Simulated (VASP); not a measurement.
# HC16 (a cell with a defect) in VASP: a series of runs, part 2 of 2

VASP 6.6.1. Earlier steps stand in the parts before.

### 3 Single point, LDA

INCAR

```
SYSTEM = HC16
PREC = Accurate ; ENCUT = 520
EDIFF = 1E-6 ; ISMEAR = -1
SIGMA = 0.02 ; LREAL = Auto
LASPH = .True. ; NELM = 100
ALGO = Normal ; ISIF = 2
LWAVE = .False. ; LCHARG = .False.
NBANDS = 46 ; NELECT = 64.0
```

KPOINTS

```
Automatic mesh
0
Gamma
  3 3 3
  0 0 0
```

POSCAR

```
HC16
1.0
    0.0000000000      3.5700000000      3.5700000000
    3.5700000000      0.0000000000      3.5700000000
    3.5700000000      3.5700000000      0.0000000000
C H
16 1
Direct
   -0.0013612045     -0.0088483193     -0.0034410364
    0.1233120448      0.1113490196      0.1254294118
    0.0018043417     -0.0074225490      0.4969866947
    0.1271127451      0.1152287115      0.6223740896
   -0.0108403361      0.4889313725      0.0116238095
    0.1230072829      0.6175383754      0.1217680672
   -0.0007910364      0.4898904762      0.4944663866
    0.1134759104      0.6270610644      0.6093277311
    0.5008840336     -0.0101420168     -0.0037700280
    0.6251613445      0.1154162465      0.1204428571
    0.5013032213     -0.0088584034      0.4939004202
    0.6302816527      0.1112107843      0.6186133053
    0.4987666667      0.4897535014     -0.0058896359
    0.6209833333      0.6177992997      0.1163976190
    0.5166378151      0.4888002801      0.4844815126
    0.6265407563      0.6175163866      0.6183357143
    0.2769044818      0.4196899160      0.7704288515
```

Potentials or basis: VASP PAW LDA potentials, release 64 (C, H).

Launch:

```sh
> cat potpaw_LDA.64/C/POTCAR potpaw_LDA.64/H/POTCAR > POTCAR
> mpirun -np 1 vasp_std > vasp.out
```

OUTCAR:

```text
SYSTEM = HC16
   PREC = Accurate
   ENCUT = 520
   EDIFF = 1E-6
   ISMEAR = -1
   LREAL = Auto
   LASPH = .True.
   NELM = 100
   ISIF = 2
   NELECT = 64.0

 ion  position               nearest neighbor table
   1  0.999  0.991  0.997-  10 1.54   6 1.54   2 1.54   4 1.54
   2  0.123  0.111  0.125-   3 1.53   1 1.54   9 1.56   5 1.56
   3  0.002  0.993  0.497-   8 1.51  12 1.53   2 1.53   4 1.54
   4  0.127  0.115  0.622-   3 1.54   1 1.54  11 1.54   7 1.54
   5  0.989  0.489  0.012-  17 1.37  14 1.52   6 1.54   2 1.56   8 1.66
   6  0.123  0.618  0.122-   7 1.54   5 1.54   1 1.54  13 1.55
   7  0.999  0.490  0.494-   8 1.51  16 1.54   6 1.54   4 1.54
   8  0.113  0.627  0.609-  17 1.18   3 1.51   7 1.51   5 1.66  15 1.66
   9  0.501  0.990  0.996-  14 1.53  10 1.54   2 1.56  12 1.56
  10  0.625  0.115  0.120-  11 1.54   1 1.54   9 1.54  13 1.54
  11  0.501  0.991  0.494-  10 1.54  16 1.54  12 1.54   4 1.54
  12  0.630  0.111  0.619-   3 1.53  11 1.54   9 1.56  15 1.56
  13  0.499  0.490  0.994-  14 1.54  10 1.54   6 1.55  16 1.55
  14  0.621  0.618  0.116-  15 1.52   5 1.52   9 1.53  13 1.54
  15  0.517  0.489  0.484-  17 1.36  14 1.52  16 1.54  12 1.56   8 1.66
  16  0.627  0.618  0.618-   7 1.54  15 1.54  11 1.54  13 1.55
  17  0.277  0.420  0.770-   8 1.18  15 1.36   5 1.37

  LATTYP: Found a face centered cubic cell.
 ALAT       =     7.1400000000

  Lattice vectors:

 A1 = (   0.0000000000,   3.5700000000,   3.5700000000)
 A2 = (   3.5700000000,   0.0000000000,   3.5700000000)
 A3 = (   3.5700000000,   3.5700000000,   0.0000000000)

Analysis of symmetry for initial positions (statically):
=====================================================================
 Subroutine PRICEL returns:
 Original cell was already a primitive cell.

 Routine SETGRP: Setting up the symmetry group for a
 face centered cubic supercell.

 Subroutine GETGRP returns: Found  1 space group operations
 (whereof  1 operations were pure point group operations)
 out of a pool of 48 trial point group operations.

The static configuration has the point symmetry C_1 .
[... 156 lines left out ...]
   LORBIT       =      0    0 simple, 1 ext, 2 COOP (PROOUT), +10 PAW based schemes
   GGA     = CA    functional components
   LHFCALC =     F    Hartree Fock is set to
   AEXX    =    0.0000 exact exchange contribution
   IVDW    =     0    specifies the selected vdW correction
   LEPSILON=     F    determine dielectric tensor
   LRPA    =     F    only Hartree local field effects (RPA)
 non-spin polarized calculation
  energy-cutoff  :      520.00
  volume of cell :       91.00
 maximum number of plane-waves:      2453
 NGX is ok and might be reduce to    40

 number of electron      63.9999999 magnetization

 Free energy of the ion-electron system (eV)
  ---------------------------------------------------
  ext. energy  EPLUGINS =         0.00000000
  ---------------------------------------------------
  free energy    TOTEN  =      -172.04679064 eV

  energy without entropy =     -172.04679064  energy(sigma->0) =     -172.04679064

 E-fermi :  10.3685     XC(G=0): -13.4970

 val. band max:        9.9468509836   @ k =   0.0000   0.0000   0.0000
 cond. band min:      12.5373794580   @ k =   0.0000   0.0000   0.0000
 fundamental gap:      2.5905284745
 Fermi energy:        10.3684797934

 k-point     1 :       0.0000    0.0000    0.0000
  band No.  band energies     occupation
      1     -11.8376      2.00000
      2      -6.7805      2.00000
      3      -5.7381      2.00000
      4      -5.7074      2.00000
      5      -5.6325      2.00000
      6      -4.7069      2.00000
[... 647 lines left out ...]
     43      19.0819      0.00000
     44      19.4537      0.00000
 [bands above 44 left out]

------------------------ aborting loop because EDIFF is reached ----------------------------------------

  FORCE on cell =-STRESS in cart. coord.  units (eV):
  Direction    XX          YY          ZZ          XY          YZ          ZX
  --------------------------------------------------------------------------------------
  -------------------------------------------------------------------------------------
  Total      -14.8809578    -15.0218732    -14.8692633     -0.2242200     -0.1717151     -1.7273822
  in kB     -262.0033380   -264.4843815   -261.7974370     -3.9477561     -3.0233215    -30.4133580
  external PRESSURE =    -262.7617188 kB  Pullay stress =       0.0000000 kB

 VOLUME and BASIS-vectors are now :
 -----------------------------------------------------------------------------
  energy-cutoff  :      520.00
  volume of cell :       91.00
      direct lattice vectors                 reciprocal lattice vectors
     0.000000000  3.570000000  3.570000000    -0.140056022  0.140056022  0.140056022
     3.570000000  0.000000000  3.570000000     0.140056022 -0.140056022  0.140056022
     3.570000000  3.570000000  0.000000000     0.140056022  0.140056022 -0.140056022

 POSITION                                       TOTAL-FORCE (eV/Angst)
 -----------------------------------------------------------------------------------
      7.09613      7.12286      7.10355        -0.004364     -0.003730     -0.002218
      0.84530      0.88801      0.83774        -0.002502      0.004578      0.004524
      5.31774      1.78068      3.54994         0.001879      0.000160      0.001990
      2.63324      2.67567      0.86516         0.000024      0.004636     -0.001161
      1.78698      3.57280      5.27678         0.007266     -0.000230      0.008043
      2.63932      0.87385      2.64375        -0.005766      0.001432      0.004270
[... 9 lines left out ...]
      4.41199      4.44421      4.44128         0.003958      0.001371      0.002094
      4.24872      3.73898      2.48684        -0.015417      0.058896     -0.009202
 -----------------------------------------------------------------------------------
    total drift:                                0.011411     -0.008498      0.006272

  FREE ENERGIE OF THE ION-ELECTRON SYSTEM (eV)
  ---------------------------------------------------
  free  energy   TOTEN  =      -172.0467906406 eV

  energy  without entropy=     -172.0467906406  energy(sigma->0) =     -172.04679064
```

It took 68 s on 1 thread of AMD EPYC 9R45 (Zen 5), shared host; peak memory 0.17 GiB.

What came out:

- Free energy: -172.0468 eV
- Largest force: 0.062 eV/Å

Forces on the atoms (eV/Å):
```
C   -0.004 -0.004 -0.002
C   -0.003  0.005  0.005
C    0.002  0.000  0.002
C    0.000  0.005 -0.001
C    0.007  0.000  0.008
C   -0.006  0.001  0.004
C   -0.005 -0.009 -0.008
C    0.019 -0.042  0.001
C    0.002 -0.008  0.002
C    0.000 -0.002 -0.002
C    0.004 -0.004 -0.001
C    0.002  0.006 -0.004
C   -0.004 -0.008 -0.006
C    0.005 -0.007 -0.002
C   -0.008  0.006  0.011
C    0.004  0.001  0.002
H   -0.015  0.059 -0.009
```

Caveat: the k points lie up to 0.51 Å⁻¹ apart; the cell carries a net charge on a neutralising background, which shifts energy and pressure; the cell is charged against a uniform background, so pressure and absolute levels hang on convention.

### 4 Single point, LDA

INCAR

```
SYSTEM = HC16
  ALGO = Normal
  EDIFF = 1E-6
  ENCUT = 520
  GGA = CA
  GGA_COMPAT = .FALSE.
  ISIF = 2
  ISMEAR = -1
  LASPH = .TRUE.
  LCHARG = .FALSE.
  LREAL = .FALSE.
  LWAVE = .FALSE.
  NBANDS = 46
  NELECT = 64.0
  NELM = 120
  PREC = Accurate
  SIGMA = 0.02
```

KPOINTS

```
k-points
0
G
  3 3 3
  0 0 0
```

POSCAR

```
HC16
1.0
    0.0000000000      3.5700000000      3.5700000000
    3.5700000000      0.0000000000      3.5700000000
    3.5700000000      3.5700000000      0.0000000000
C H
16 1
Direct
   -0.0004885154     -0.0119719888     -0.0043899160
    0.1254105042      0.1063813725      0.1251407563
    0.0017862745     -0.0125291317      0.4955630252
    0.1286247899      0.1096852941      0.6210788515
   -0.0116917367      0.4809054622      0.0244603641
    0.1245570028      0.6142091036      0.1269939776
    0.0011481793      0.4840487395      0.4972764706
    0.1366165266      0.6222058824      0.5879198880
    0.5027170868     -0.0097355742     -0.0094826331
    0.6265815126      0.1127910364      0.1183212885
    0.5023697479     -0.0128467787      0.4922560224
    0.6282093838      0.1121550420      0.6144836134
    0.5023528011      0.4870337535     -0.0086637255
    0.6257413165      0.6179995798      0.1093530812
    0.5128354342      0.4882018207      0.4778600840
    0.6280869748      0.6141589636      0.6154046218
    0.2355179272      0.4693672269      0.8171747899
```

Launch:

```sh
> cat potpaw_LDA.64/C/POTCAR potpaw_LDA.64/H/POTCAR > POTCAR
> mpirun -np 1 vasp_std > vasp.out
```

It took 60 s on 1 thread of Intel Xeon Platinum 8259CL at 2.50GHz (Skylake/Cascade Lake), shared host; peak memory 0.2 GiB.

The run converged. Its results:

```
Free energy   : -171.9978 eV
Largest force : 0.941 eV/Å
```

Forces in eV/Å, atoms in the order of the input:
```
C    0.013  0.033  0.007
C    0.157 -0.109  0.112
C   -0.049  0.076  0.011
C    0.009  0.054 -0.011
C   -0.104  0.234 -0.597
C   -0.001 -0.019  0.022
C   -0.018  0.103  0.018
C    0.442 -0.192 -0.277
C    0.081 -0.066 -0.064
C   -0.025 -0.033  0.005
C    0.006 -0.017  0.039
C   -0.018  0.067 -0.079
C    0.012  0.034 -0.014
C   -0.026 -0.021  0.072
C    0.075  0.385  0.197
C    0.001 -0.034 -0.018
H   -0.554 -0.494  0.578
```

Levels at points of the mesh, in eV from the Fermi level:
```
           k point  band 28  band 29  band 30  band 31  band 32  band 33  band 34  band 35  band 36  band 37
(0.00, 0.00, 0.00)    -3.10    -3.05    -0.60    -0.59    -0.44     2.03     2.81     3.87     4.19     4.30
```

Caveat: the k points lie up to 0.51 Å⁻¹ apart; the cell carries a net charge on a neutralising background, which shifts energy and pressure; the cell is charged against a uniform background, so pressure and absolute levels hang on convention.
